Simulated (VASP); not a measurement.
# Tc (Pm-3m) in VASP: notebook

Tc is run at these levels: PBE; tasks: relaxation of cell and atoms, single point.

All numbers are computed with VASP 6.6.1; they aren't measurements. Logs are shortened: lines on timing, memory, paths and dates and some standing lists are left out, and cuts for length are marked.

## (1) The cell of the first run

It takes space group Pm-3m (No. 221, cubic). Conventional cell: a = 2.533 Å, b = 2.533 Å, c = 2.533 Å, α = 90.00°, β = 90.00°, γ = 90.00°. Within 3.3 Å of Tc (site symmetry m-3m) lie 6 Tc at 2.53 Å.

This isn't the form of Tc at room conditions, which is hcp.

## (2) Relaxation of cell and atoms, PBE

File INCAR:

```
  PREC = Accurate
  ENCUT = 500
  EDIFF = 1E-7
  ISMEAR = -1
  SIGMA = 0.1
  LREAL = F
  LASPH = T
  NELM = 120
  ALGO = Normal
  ISIF = 3
  LWAVE = F
  LCHARG = F
  GGA = PE
  IBRION = 2
  NSW = 80
  EDIFFG = -0.02
  GGA_COMPAT = F
  NELMIN = 4
```

File KPOINTS:

```
regular mesh
0
Gamma
  17 17 17
```

File POSCAR:

```
Tc
1.0
    2.5332429097      0.0000000000      0.0000000000
    0.0000000000      2.5332429097      0.0000000000
    0.0000000000      0.0000000000      2.5332429097
Tc
1
Direct
    0.0000000000      0.0000000000      0.0000000000
```

Potentials or basis: VASP PAW PBE potentials, release 64 (Tc_pv).

On the command line:

```bash
$ cat potpaw_PBE.64/Tc_pv/POTCAR > POTCAR
$ mpirun -np 1 vasp_std > vasp.out
```

OUTCAR:

```text
PREC = Accurate
   ENCUT = 500
   EDIFF = 1E-7
   ISMEAR = -1
   LREAL = F
   LASPH = T
   NELM = 120
   ISIF = 3
   GGA = PE
   IBRION = 2
   NSW = 80
   EDIFFG = -0.02
   NELMIN = 4

 ion  position               nearest neighbor table
   1  0.000  0.000  0.000-

  LATTYP: Found a simple cubic cell.
 ALAT       =     2.5332429097

  Lattice vectors:

 A1 = (   2.5332429097,   0.0000000000,   0.0000000000)
 A2 = (   0.0000000000,   2.5332429097,   0.0000000000)
 A3 = (   0.0000000000,   0.0000000000,   2.5332429097)

Analysis of symmetry for initial positions (statically):
=====================================================================
 Subroutine PRICEL returns:
 Original cell was already a primitive cell.

 Routine SETGRP: Setting up the symmetry group for a
 simple cubic supercell.

 Subroutine GETGRP returns: Found 48 space group operations
 (whereof 48 operations were pure point group operations)
 out of a pool of 48 trial point group operations.

The static configuration has the point symmetry O_h .

Analysis of symmetry for dynamics (positions and initial velocities):
=====================================================================
 Subroutine PRICEL returns:
 Original cell was already a primitive cell.

 Routine SETGRP: Setting up the symmetry group for a
 simple cubic supercell.

 Subroutine GETGRP returns: Found 48 space group operations
 (whereof 48 operations were pure point group operations)
 out of a pool of 48 trial point group operations.

The dynamic configuration has the point symmetry O_h .

 Subroutine INISYM returns: Found 48 space group operations
 (whereof 48 operations are pure point group operations),
 and found     1 'primitive' translations

----------------------------------------------------------------------------------------

                                     Primitive cell

  volume of cell :      16.2566

  direct lattice vectors                    reciprocal lattice vectors
     2.533242910  0.000000000  0.000000000     0.394750932  0.000000000  0.000000000
     0.000000000  2.533242910  0.000000000     0.000000000  0.394750932  0.000000000
     0.000000000  0.000000000  2.533242910     0.000000000  0.000000000  0.394750932

  length of vectors
     2.533242910  2.533242910  2.533242910     0.394750932  0.394750932  0.394750932

  position of ions in fractional coordinates (direct lattice)
     0.000000000  0.000000000  0.000000000

  ion indices of the primitive-cell ions
   primitive index   ion index
                 1           1

----------------------------------------------------------------------------------------

 KPOINTS: regular mesh

Automatic generation of k-mesh.
 Grid dimensions read from file:
 generate k-points for:   17   17   17

 Generating k-lattice:

  Cartesian coordinates                     Fractional coordinates (reciprocal lattice)
     0.023220643  0.000000000  0.000000000     0.058823529  0.000000000  0.000000000
     0.000000000  0.023220643  0.000000000     0.000000000  0.058823529  0.000000000
     0.000000000  0.000000000  0.023220643     0.000000000  0.000000000  0.058823529

  Length of vectors
     0.023220643  0.023220643  0.023220643

  Shift w.r.t. Gamma in fractional coordinates (k-lattice)
     0.000000000  0.000000000  0.000000000

 Subroutine IBZKPT returns following result:
 ===========================================

 Found    165 irreducible k-points:

 Following reciprocal coordinates:
            Coordinates               Weight
  0.000000  0.000000  0.000000      1.000000
  0.058824  0.000000  0.000000      6.000000
  0.117647  0.000000  0.000000      6.000000
  0.176471  0.000000  0.000000      6.000000
  0.235294  0.000000  0.000000      6.000000
  0.294118  0.000000  0.000000      6.000000
[... 16 lines left out ...]
  0.411765  0.117647  0.000000     24.000000
  0.470588  0.117647  0.000000     24.000000
 [... further k-points ...]
   k-points           NKPTS =    165   k-points in BZ     NKDIM =    165   number of bands    NBANDS=     10
   number of dos      NEDOS =    301   number of ions     NIONS =      1
   total plane-waves  NPLWV =   5832
   dimension x,y,z NGX =    18 NGY =   18 NGZ =   18
   dimension x,y,z NGXF=    36 NGYF=   36 NGZF=   36
   ions per type =               1
   NGX,Y,Z   is equivalent  to a cutoff of  11.81, 11.81, 11.81 a.u.
   NGXF,Y,Z  is equivalent  to a cutoff of  23.63, 23.63, 23.63 a.u.
 SYSTEM =  unknown system
   PREC   = accura    normal or accurate (medium, high low for compatibility)
   ISTART =      0    job   : 0-new  1-cont  2-samecut
   ICHARG =      2    charge: 1-file 2-atom 10-const
   ISPIN  =      1    spin polarized calculation?
   LNONCOLLINEAR =      F non collinear calculations
   LSORBIT =      F    spin-orbit coupling
   LASPH  =      T    aspherical Exc in radial PAW
   ENCUT  =  500.0 eV  36.75 Ry    6.06 a.u.   4.62  4.62  4.62*2*pi/ulx,y,z
   NELM   =    120;   NELMIN=  4; NELMDL= -5     # of ELM steps
   EDIFF  = 0.1E-06   stopping-criterion for ELM
   LREAL  =      F    real-space projection
   EDIFFG = -.2E-01   stopping-criterion for IOM
   NSW    =     80    number of steps for IOM
   IBRION =      2    ionic relax: 0-MD 1-quasi-New 2-CG
   NFREE  =      1    steps in history (QN), initial steepest desc. (CG)
   ISIF   =      3    stress and relaxation
   ISYM   =      2    0-nonsym 1-usesym 2-fastsym
   POTIM  = 0.5000    time-step for ionic-motion
   TEBEG  =    0.0;   TEEND  =   0.0 temperature during run
   PSTRESS=    0.0 pullay stress
   NELECT =      13.0000    total number of electrons
   NUPDOWN=      -1.0000    fix difference up-down
   EMIN   =  10.00;   EMAX   =-10.00  energy-range for DOS
   EFERMI =   0.00;   METHOD = LEGACY
   ISMEAR =    -1;   SIGMA  =   0.10  broadening in eV -4-tet -1-fermi 0-gaus
   EFERMI_NEDOS =   21; number of points for ismear=-14 and -15
   IALGO  =     38    algorithm
   IMIX   =      4    mixing-type and parameters
     AMIX     =   0.40;   BMIX     =  1.00
     AMIX_MAG =   1.60;   BMIX_MAG =  1.00
  volume/ion in A,a.u.               =      16.26       109.71
  Fermi-wavevector in a.u.,A,eV,Ry     =   1.519541  2.871516 31.415922  2.309005
  Thomas-Fermi vector in A             =   2.628513
   LORBIT       =      0    0 simple, 1 ext, 2 COOP (PROOUT), +10 PAW based schemes
   GGA     = PE    functional components
   LHFCALC =     F    Hartree Fock is set to
   AEXX    =    0.0000 exact exchange contribution
   IVDW    =     0    specifies the selected vdW correction
   LEPSILON=     F    determine dielectric tensor
   LRPA    =     F    only Hartree local field effects (RPA)
 conjugate gradient relaxation of ions
 non-spin polarized calculation
  energy-cutoff  :      500.00
  volume of cell :       16.26
 maximum number of plane-waves:       437
   NGX =  9   NGY =  9   NGZ =  9

--------------------------------------- Ionic step        1  -------------------------------------------

 number of electron      12.9999996 magnetization

 Free energy of the ion-electron system (eV)
  ---------------------------------------------------
  ext. energy  EPLUGINS =         0.00000000
  ---------------------------------------------------
  free energy    TOTEN  =        -9.32605578 eV

  energy without entropy =       -9.28320207  energy(sigma->0) =       -9.30462893

------------------------ aborting loop because EDIFF is reached ----------------------------------------

  FORCE on cell =-STRESS in cart. coord.  units (eV):
  Direction    XX          YY          ZZ          XY          YZ          ZX
  --------------------------------------------------------------------------------------
  -------------------------------------------------------------------------------------
  Total       -0.0597270     -0.0597270     -0.0597270     -0.0000000     -0.0000000      0.0000000
  in kB       -5.8864088     -5.8864088     -5.8864088     -0.0000000     -0.0000000      0.0000000
  external PRESSURE =      -5.8864088 kB  Pullay stress =       0.0000000 kB

 VOLUME and BASIS-vectors are now :
 -----------------------------------------------------------------------------
  energy-cutoff  :      500.00
  volume of cell :       16.26
      direct lattice vectors                 reciprocal lattice vectors
     2.533242910  0.000000000  0.000000000     0.394750932  0.000000000  0.000000000
     0.000000000  2.533242910  0.000000000     0.000000000  0.394750932  0.000000000
     0.000000000  0.000000000  2.533242910     0.000000000  0.000000000  0.394750932
[... 36 lines left out ...]
 POSITION                                       TOTAL-FORCE (eV/Angst)
 -----------------------------------------------------------------------------------
      0.00000      0.00000      0.00000         0.000000      0.000000      0.000000
 -----------------------------------------------------------------------------------
    total drift:                               -0.000000      0.000000      0.000000

  FREE ENERGIE OF THE ION-ELECTRON SYSTEM (eV)
  ---------------------------------------------------
  free  energy   TOTEN  =        -9.3257222561 eV

  energy  without entropy=       -9.2833629598  energy(sigma->0) =       -9.30454261

--------------------------------------- Ionic step        3  -------------------------------------------

 number of electron      12.9999996 magnetization

 Free energy of the ion-electron system (eV)
  ---------------------------------------------------
  ext. energy  EPLUGINS =         0.00000000
  ---------------------------------------------------
  free energy    TOTEN  =        -9.32613623 eV

  energy without entropy =       -9.28343533  energy(sigma->0) =       -9.30478578

 E-fermi :  11.0640     XC(G=0): -12.9262

 val. band max:       11.0626566216   @ k =   0.2941   0.2353   0.2353
 cond. band min:      11.0742255989   @ k =   0.4706   0.2353   0.0000
 fundamental gap:      0.0115689773
 Fermi energy:        11.0640455450

 k-point     1 :       0.0000    0.0000    0.0000
  band No.  band energies     occupation
      1     -27.4103      2.00000
      2     -27.4103      2.00000
      3     -27.4103      2.00000
      4       4.0909      2.00000
      5       6.0987      2.00000
      6       6.0987      2.00000
      7      13.7830      0.00000
      8      13.7830      0.00000
      9      13.7830      0.00000
     10      27.3092      0.00000

 k-point     2 :       0.0588    0.0000    0.0000
  band No.  band energies     occupation
      1     -27.4585      2.00000
      2     -27.4062      2.00000
      3     -27.4062      2.00000
      4       4.1999      2.00000
      5       6.1245      2.00000
      6       6.2158      2.00000
      7      13.6502      0.00000
      8      13.6502      0.00000
      9      13.7928      0.00000
     10      26.6915      0.00000
[... 274 lines left out ...]
 k-point    24 :       0.4706    0.1176    0.0000
  band No.  band energies     occupation
      1     -28.7141      2.00000
      2     -27.4653      2.00000
      3     -27.2744      2.00000
      4       7.0593      2.00000
      5       7.6839      2.00000
      6       8.8662      2.00000
      7      10.8867      1.70983
      8      12.7649      0.00000
      9      13.6537      0.00000
     10      19.4641      0.00000

 [... further k-points ...]

------------------------ aborting loop because EDIFF is reached ----------------------------------------

  FORCE on cell =-STRESS in cart. coord.  units (eV):
  Direction    XX          YY          ZZ          XY          YZ          ZX
  --------------------------------------------------------------------------------------
  -------------------------------------------------------------------------------------
  Total        0.0008811      0.0008811      0.0008811      0.0000000     -0.0000000      0.0000000
  in kB        0.0870723      0.0870723      0.0870723      0.0000000     -0.0000000      0.0000000
  external PRESSURE =       0.0870723 kB  Pullay stress =       0.0000000 kB

 VOLUME and BASIS-vectors are now :
 -----------------------------------------------------------------------------
  energy-cutoff  :      500.00
  volume of cell :       16.21
      direct lattice vectors                 reciprocal lattice vectors
     2.530992632 -0.000000000  0.000000000     0.395101901  0.000000000  0.000000000
    -0.000000000  2.530992632 -0.000000000     0.000000000  0.395101901  0.000000000
    -0.000000000 -0.000000000  2.530992632    -0.000000000  0.000000000  0.395101901

 POSITION                                       TOTAL-FORCE (eV/Angst)
 -----------------------------------------------------------------------------------
      0.00000      0.00000      0.00000         0.000000      0.000000      0.000000
 -----------------------------------------------------------------------------------
    total drift:                               -0.000000      0.000000      0.000000

  FREE ENERGIE OF THE ION-ELECTRON SYSTEM (eV)
  ---------------------------------------------------
  free  energy   TOTEN  =        -9.3261362328 eV

  energy  without entropy=       -9.2834353282  energy(sigma->0) =       -9.30478578

 reached required accuracy - stopping structural energy minimisation
```

Wall time 27 s (1 thread of Intel Xeon 8481C, shared host); peak memory 0.14 GiB.

What came out:

```yaml
Free_energy: -9.3261 eV
Relaxed_volume: 16.21 Å³/atom
Relaxed_cell: a = 2.531 Å, b = 2.531 Å, c = 2.531 Å, α = 90.00°, β = 90.00°, γ = 90.00°
Space_group_after_relaxing_to_0.1_Å: Pm-3m (No. 221)
Energy_gained_by_relaxing: 0.1 meV/atom
Ionic_steps: 3
Pressure_after_relaxing: 0.0 GPa
Band_gap_on_the_k_mesh: zero (an odd number of electrons rules out a gap without spin polarisation)
```

Final structure:
```cif
data_structure
_symmetry_space_group_name_H-M 'P 1'
_symmetry_Int_Tables_number 1
_cell_length_a 2.5310
_cell_length_b 2.5310
_cell_length_c 2.5310
_cell_angle_alpha 90.000
_cell_angle_beta 90.000
_cell_angle_gamma 90.000
_cell_volume 16.21
loop_
_atom_site_label
_atom_site_type_symbol
_atom_site_fract_x
_atom_site_fract_y
_atom_site_fract_z
_atom_site_occupancy
Tc1 Tc 0.00000 0.00000 0.00000 1
```

Levels at points of the mesh, in eV from the Fermi level:
```tsv
k point	band 4	band 5	band 6	band 7	band 8	band 9
(0.00, 0.00, 0.00)	-6.97	-4.97	-4.97	2.72	2.72	2.72
```

[end of part 1 of 2]
